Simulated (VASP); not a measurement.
# H2C7 in VASP: a series of runs

Runs on H2C7. Level: LDA. Tasks: single point.

Everything below comes from runs of VASP 6.6.1. Logs are shortened: lines on timing, memory, paths and dates and some standing lists are left out, and cuts for length are marked.

### Step 1. The cell of the first run

The cell holds a slab with vacuum, 36 atoms: a = 4.995 Å, b = 4.995 Å, c = 18.800 Å, α = 90.00°, β = 90.00°, γ = 90.00°.

### Step 2. Single point, LDA

INCAR

```
PREC     = Accurate       # precision mode
ENCUT    = 520            # plane-wave cutoff, eV
EDIFF    = 1E-6           # SCF threshold, eV
ISMEAR   = 0              # smearing method
SIGMA    = 0.05           # smearing width, eV
LREAL    = Auto         
LASPH    = T              # aspherical terms in the spheres
NELM     = 60             # most SCF steps
ALGO     = Normal         # electronic algorithm
ISIF     = 2              # what is computed and relaxed
LWAVE    = F              # write WAVECAR
LCHARG   = F              # write CHGCAR
LDIPOL   = T            
IDIPOL   = 3            
DIPOL    = 0.5 0.5 0.347
GGA      = CA             # functional
NBANDS   = 84             # bands
```

KPOINTS

```
regular mesh
0
Gamma
  5 5 1
```

POSCAR

```
H2C7
1.0
    4.9946309939      0.0000000000      0.0000000000
    0.0000000000      4.9946309939      0.0000000000
    0.0000000000      0.0000000000     18.8000119722
C H
28 8
Direct
    0.5000000000      0.5000000000      0.2474682362
    0.5000000000      0.0000000000      0.2474682362
    0.0000000000      0.5000000000      0.2474682362
    0.0000000000      0.0000000000      0.2474682362
    0.7500000000      0.5000000000      0.2944328000
    0.7500000000      0.0000000000      0.2944328000
    0.2500000000      0.5000000000      0.2944328000
    0.2500000000      0.0000000000      0.2944328000
    0.7500000000      0.7500000000      0.3413973638
    0.7500000000      0.2500000000      0.3413973638
    0.2500000000      0.7500000000      0.3413973638
    0.2500000000      0.2500000000      0.3413973638
   -0.0024251818      0.7500000000      0.3913765510
    0.0002037593      0.2500000000      0.3925345248
    0.5002037339      0.7500000000      0.3833928654
    0.5013831569      0.2500000000      0.3849302189
   -0.0018092666     -0.0060100129      0.4417040719
   -0.0018092666      0.5060100129      0.4417040719
    0.4997509844     -0.0121945519      0.4285157479
    0.4997509844      0.5121945519      0.4285157479
    0.2639408391     -0.0112855944      0.4841612744
    0.2639408391      0.5112855944      0.4841612744
    0.7321137211     -0.0037226513      0.4845532122
    0.7321137211      0.5037226513      0.4845532122
    0.3654362642      0.2500000000      0.4977443109
    0.3594982002      0.7500000000      0.5428506651
    0.6327132493      0.2500000000      0.5163513666
    0.6330046589      0.7500000000      0.5220690423
    0.5000000000      0.6422371450      0.2068557463
    0.5000000000      0.3577628550      0.2068557463
    0.5000000000      0.1422371450      0.2068557463
    0.5000000000     -0.1422371450      0.2068557463
    0.0000000000      0.3578221913      0.2067996000
    0.0000000000      0.6421778087      0.2067996000
    0.0000000000     -0.1421778087      0.2067996000
    0.0000000000      0.1421778087      0.2067996000
```

Potentials or basis: VASP PAW LDA potentials, release 64 (C, H).

Started as:

```sh
$ cat potpaw_LDA.64/C/POTCAR potpaw_LDA.64/H/POTCAR > POTCAR
$ mpirun -np 1 vasp_std > vasp.out
```

OUTCAR:

```text
PREC = Accurate
   ENCUT = 520
   EDIFF = 1E-6
   ISMEAR = 0
   LREAL = Auto
   LASPH = T
   NELM = 60
   ISIF = 2
   GGA = CA

 ion  position               nearest neighbor table
   1  0.500  0.500  0.247-  29 1.04  30 1.04   5 1.53   7 1.53
   2  0.500  0.000  0.247-  31 1.04  32 1.04   6 1.53   8 1.53
   3  0.000  0.500  0.247-  33 1.04  34 1.04   5 1.53   7 1.53
   4  0.000  0.000  0.247-  35 1.04  36 1.04   6 1.53   8 1.53
   5  0.750  0.500  0.294-   9 1.53  10 1.53   1 1.53   3 1.53
   6  0.750  0.000  0.294-   9 1.53  10 1.53   2 1.53   4 1.53
[... 10 lines left out ...]
  17  0.998  0.994  0.442-  13 1.54  21 1.55  23 1.55  14 1.58
  18  0.998  0.506  0.442-  13 1.54  22 1.55  24 1.55  14 1.58
  19  0.500  0.988  0.429-  15 1.46  16 1.54  23 1.57  21 1.58  25 1.96
  20  0.500  0.512  0.429-  15 1.46  16 1.54  24 1.57  22 1.58  25 1.96
  21  0.264  0.989  0.484-  25 1.42  17 1.55  19 1.58  26 1.69
  22  0.264  0.511  0.484-  25 1.42  18 1.55  20 1.58  26 1.69
  23  0.732  0.996  0.485-  27 1.49  28 1.50  17 1.55  19 1.57
  24  0.732  0.504  0.485-  27 1.49  28 1.50  18 1.55  20 1.57
  25  0.365  0.250  0.498-  27 1.38  22 1.42  21 1.42  20 1.96  19 1.96
  26  0.359  0.750  0.543-  28 1.42  22 1.69  21 1.69
  27  0.633  0.250  0.516-  25 1.38  24 1.49  23 1.49
  28  0.633  0.750  0.522-  26 1.42  24 1.50  23 1.50
  29  0.500  0.642  0.207-   1 1.04
  30  0.500  0.358  0.207-   1 1.04
  31  0.500  0.142  0.207-   2 1.04
  32  0.500  0.858  0.207-   2 1.04
  33  0.000  0.358  0.207-   3 1.04
  34  0.000  0.642  0.207-   3 1.04
  35  0.000  0.858  0.207-   4 1.04
  36  0.000  0.142  0.207-   4 1.04

  LATTYP: Found a simple tetragonal cell.
 ALAT       =     4.9946309939
 C/A-ratio  =     3.7640442297

  Lattice vectors:

 A1 = (   4.9946309939,   0.0000000000,   0.0000000000)
 A2 = (   0.0000000000,   4.9946309939,   0.0000000000)
 A3 = (   0.0000000000,   0.0000000000,  18.8000119722)

Analysis of symmetry for initial positions (statically):
=====================================================================
 Subroutine PRICEL returns:
 Original cell was already a primitive cell.

 Routine SETGRP: Setting up the symmetry group for a
 simple tetragonal supercell.

 Subroutine GETGRP returns: Found  2 space group operations
 (whereof  1 operations were pure point group operations)
 out of a pool of 16 trial point group operations.

The static configuration has the point symmetry C_1 .
 The point group associated with its full space group is C_1h.

Analysis of symmetry for dynamics (positions and initial velocities):
=====================================================================
 Subroutine PRICEL returns:
 Original cell was already a primitive cell.

 Routine SETGRP: Setting up the symmetry group for a
 simple tetragonal supercell.

 Subroutine GETGRP returns: Found  2 space group operations
 (whereof  1 operations were pure point group operations)
 out of a pool of 16 trial point group operations.

The dynamic configuration has the point symmetry C_1 .
 The point group associated with its full space group is C_1h.

 Subroutine INISYM returns: Found  2 space group operations
 (whereof  1 operations are pure point group operations),
 and found     1 'primitive' translations

----------------------------------------------------------------------------------------

                                     Primitive cell

  volume of cell :     468.9915

  direct lattice vectors                    reciprocal lattice vectors
     4.994630994  0.000000000  0.000000000     0.200214991  0.000000000  0.000000000
     0.000000000  4.994630994  0.000000000     0.000000000  0.200214991  0.000000000
     0.000000000  0.000000000 18.800011972     0.000000000  0.000000000  0.053191455

  length of vectors
     4.994630994  4.994630994 18.800011972     0.200214991  0.200214991  0.053191455

  position of ions in fractional coordinates (direct lattice)
     0.500000000  0.500000000  0.247468236
     0.500000000  0.000000000  0.247468236
     0.000000000  0.500000000  0.247468236
     0.000000000  0.000000000  0.247468236
     0.750000000  0.500000000  0.294432800
     0.750000000  0.000000000  0.294432800
[... 28 lines left out ...]
     0.000000000  0.857822191  0.206799600
     0.000000000  0.142177809  0.206799600

  ion indices of the primitive-cell ions
   primitive index   ion index
                 1           1
                 2           2
                 3           3
                 4           4
                 5           5
                 6           6
[... 28 lines left out ...]
                35          35
                36          36

----------------------------------------------------------------------------------------

 KPOINTS: regular mesh

Automatic generation of k-mesh.
 Grid dimensions read from file:
 generate k-points for:    5    5    1

 Generating k-lattice:

  Cartesian coordinates                     Fractional coordinates (reciprocal lattice)
     0.040042998  0.000000000  0.000000000     0.200000000  0.000000000  0.000000000
     0.000000000  0.040042998  0.000000000     0.000000000  0.200000000  0.000000000
     0.000000000  0.000000000  0.053191455     0.000000000  0.000000000  1.000000000

  Length of vectors
     0.040042998  0.040042998  0.053191455

  Shift w.r.t. Gamma in fractional coordinates (k-lattice)
     0.000000000  0.000000000  0.000000000

 Subroutine IBZKPT returns following result:
 ===========================================

 Found      9 irreducible k-points:

 Following reciprocal coordinates:
            Coordinates               Weight
  0.000000  0.000000  0.000000      1.000000
  0.200000  0.000000  0.000000      2.000000
  0.000000  0.200000  0.000000      2.000000
  0.400000  0.000000  0.000000      2.000000
  0.000000  0.400000  0.000000      2.000000
  0.200000  0.200000  0.000000      4.000000
  0.400000  0.200000  0.000000      4.000000
 -0.200000  0.400000  0.000000      4.000000
  0.400000  0.400000  0.000000      4.000000
   k-points           NKPTS =      9   k-points in BZ     NKDIM =      9   number of bands    NBANDS=     84
   number of dos      NEDOS =    301   number of ions     NIONS =     36
   total plane-waves  NPLWV = 224000
   dimension x,y,z NGX =    40 NGY =   40 NGZ =  140
   dimension x,y,z NGXF=    80 NGYF=   80 NGZF=  280
   ions per type =              28   8
   NGX,Y,Z   is equivalent  to a cutoff of  13.31, 13.31, 12.38 a.u.
   NGXF,Y,Z  is equivalent  to a cutoff of  26.63, 26.63, 24.76 a.u.
 SYSTEM =  unknown system
   PREC   = accura    normal or accurate (medium, high low for compatibility)
   ISTART =      0    job   : 0-new  1-cont  2-samecut
   ICHARG =      2    charge: 1-file 2-atom 10-const
   ISPIN  =      1    spin polarized calculation?
   LNONCOLLINEAR =      F non collinear calculations
   LSORBIT =      F    spin-orbit coupling
   LASPH  =      T    aspherical Exc in radial PAW
   ENCUT  =  520.0 eV  38.22 Ry    6.18 a.u.   9.29  9.29 34.96*2*pi/ulx,y,z
   NELM   =     60;   NELMIN=  2; NELMDL= -5     # of ELM steps
   EDIFF  = 0.1E-05   stopping-criterion for ELM
   LREAL  =      T    real-space projection
   EDIFFG = 0.1E-04   stopping-criterion for IOM
   NSW    =      0    number of steps for IOM
   IBRION =     -1    ionic relax: 0-MD 1-quasi-New 2-CG
   NFREE  =      0    steps in history (QN), initial steepest desc. (CG)
   ISIF   =      2    stress and relaxation
   ISYM   =      2    0-nonsym 1-usesym 2-fastsym
   POTIM  = 0.5000    time-step for ionic-motion
   TEBEG  =    0.0;   TEEND  =   0.0 temperature during run
   PSTRESS=    0.0 pullay stress
   NELECT =     120.0000    total number of electrons
   NUPDOWN=      -1.0000    fix difference up-down
   EMIN   =  10.00;   EMAX   =-10.00  energy-range for DOS
   EFERMI =   0.00;   METHOD = LEGACY
   ISMEAR =     0;   SIGMA  =   0.05  broadening in eV -4-tet -1-fermi 0-gaus
   EFERMI_NEDOS =   21; number of points for ismear=-14 and -15
   IALGO  =     38    algorithm
   IMIX   =      4    mixing-type and parameters
     AMIX     =   0.40;   BMIX     =  1.00
     AMIX_MAG =   1.60;   BMIX_MAG =  1.00
  volume/ion in A,a.u.               =      13.03        87.91
  Fermi-wavevector in a.u.,A,eV,Ry     =   1.039314  1.964019 14.696664  1.080174
  Thomas-Fermi vector in A             =   2.173839
   LORBIT       =      0    0 simple, 1 ext, 2 COOP (PROOUT), +10 PAW based schemes
   GGA     = CA    functional components
   LHFCALC =     F    Hartree Fock is set to
   AEXX    =    0.0000 exact exchange contribution
   IVDW    =     0    specifies the selected vdW correction
   LEPSILON=     F    determine dielectric tensor
   LRPA    =     F    only Hartree local field effects (RPA)
 non-spin polarized calculation
 Gauss-broadening in eV      SIGMA  =   0.05
  energy-cutoff  :      520.00
  volume of cell :      468.99
 maximum number of plane-waves:     12689
 NGX is ok and might be reduce to    40
   NGX = 19   NGY = 19   NGZ = 69

 dipolmoment           0.000000      0.000000     -0.000227 electrons x Angstroem

 number of electron     120.0000008 magnetization

 dipolmoment           0.000000      0.000000      0.607659 electrons x Angstroem

 Free energy of the ion-electron system (eV)
  ---------------------------------------------------
  ext. energy  EPLUGINS =         0.00000000
  ---------------------------------------------------
  free energy    TOTEN  =      -292.73461812 eV

  energy without entropy =     -292.73461812  energy(sigma->0) =     -292.73461812

 E-fermi :   1.3623     XC(G=0):  -5.9063

 val. band max:        1.1103885807   @ k =   0.0000   0.0000   0.0000
 cond. band min:       1.8699839574   @ k =   0.4000   0.0000   0.0000
 fundamental gap:      0.7595953767
 Fermi energy:         1.3622523621

 k-point     1 :       0.0000    0.0000    0.0000
  band No.  band energies     occupation
      1     -20.7147      2.00000
      2     -19.1355      2.00000
      3     -16.7656      2.00000
      4     -16.2536      2.00000
      5     -16.1878      2.00000
      6     -15.9330      2.00000
[... 64 lines left out ...]
     71       6.1749      0.00000
     72       6.4410      0.00000
[... 598 lines left out ...]
     71       6.5402      0.00000
     72       6.7490      0.00000
 [bands above 72 left out]

------------------------ aborting loop because EDIFF is reached ----------------------------------------

 vacuum level on the upper side and lower side of the slab       (xc-potential included)         1.994        -2.277

  FORCE on cell =-STRESS in cart. coord.  units (eV):
  Direction    XX          YY          ZZ          XY          YZ          ZX
  --------------------------------------------------------------------------------------
  -------------------------------------------------------------------------------------
  Total       -3.1405901     72.6915172     -6.3415043      0.0000000      0.0000000     -0.0246188
  in kB      -10.7289419    248.3301064    -21.6639644      0.0000000      0.0000000     -0.0841031
  external PRESSURE =      71.9790667 kB  Pullay stress =       0.0000000 kB

 VOLUME and BASIS-vectors are now :
 -----------------------------------------------------------------------------
  energy-cutoff  :      520.00
  volume of cell :      468.99
      direct lattice vectors                 reciprocal lattice vectors
     4.994630994  0.000000000  0.000000000     0.200214991  0.000000000  0.000000000
     0.000000000  4.994630994  0.000000000     0.000000000  0.200214991  0.000000000
     0.000000000  0.000000000 18.800011972     0.000000000  0.000000000  0.053191455

 POSITION                                       TOTAL-FORCE (eV/Angst)
 -----------------------------------------------------------------------------------
      2.49732      2.49732      4.65241         0.006286     -0.023350      2.001238
      2.49732      0.00000      4.65241         0.006286      0.023350      2.001238
      0.00000      2.49732      4.65241        -0.002017     -0.032399      1.826129
      0.00000      0.00000      4.65241        -0.002017      0.032399      1.826129
      3.74597      2.49732      5.53534         0.655707      0.012970     -1.902398
      3.74597      0.00000      5.53534         0.655707     -0.012970     -1.902398
[... 28 lines left out ...]
      0.00000      4.28451      3.88783         0.003707     -0.037418     -0.034309
      0.00000      0.71013      3.88783         0.002021      0.032408     -0.040180
 -----------------------------------------------------------------------------------
    total drift:                               -0.022581      0.000000     -0.004893

  FREE ENERGIE OF THE ION-ELECTRON SYSTEM (eV)
  ---------------------------------------------------
  free  energy   TOTEN  =      -292.7346181168 eV

  energy  without entropy=     -292.7346181168  energy(sigma->0) =     -292.73461812

 vacuum level on the upper side and lower side of the slab         7.226         2.831
```

It took 9.3 min on 1 thread of AMD EPYC 9R14 (Zen 4), shared host; peak memory 0.47 GiB.

Results:

```yaml
Free_energy: -292.7346 eV
Largest_force: 7.591 eV/Å
Band_gap_on_the_k_mesh: 0.76 eV (least direct gap 0.78 eV)
```

Forces on the atoms (eV/Å):
```
C    0.006 -0.023  2.001
C    0.006  0.023  2.001
C   -0.002 -0.032  1.826
C   -0.002  0.032  1.826
C    0.656  0.013 -1.902
C    0.656 -0.013 -1.902
C   -0.650  0.014 -1.866
C   -0.650 -0.014 -1.866
C    0.918  0.000 -0.927
C    0.811  0.000 -0.063
C   -1.127  0.000 -0.700
C   -0.619  0.000  0.075
C    0.002  0.000  0.002
C    0.004  0.000  0.008
C   -0.012  0.000  0.000
C   -0.004  0.000  0.018
C   -0.002  0.008  0.011
C   -0.002 -0.008  0.011
C    0.008  0.005 -0.018
C    0.008 -0.005 -0.018
C   -0.038 -0.061  0.027
C   -0.038  0.061  0.027
C    0.043 -0.005  0.002
C    0.043  0.005  0.002
C   -0.045  0.000  7.590
C   -0.050  0.000 -6.010
C    0.038  0.000  0.075
C    0.033  0.000  0.062
H    0.002  0.033 -0.033
H   -0.003 -0.034 -0.038
H   -0.003  0.034 -0.038
H    0.002 -0.033 -0.033
H    0.002 -0.032 -0.040
H    0.004  0.037 -0.034
H    0.004 -0.037 -0.034
H    0.002  0.032 -0.040
```

(Part 1 of 2 ends here.)
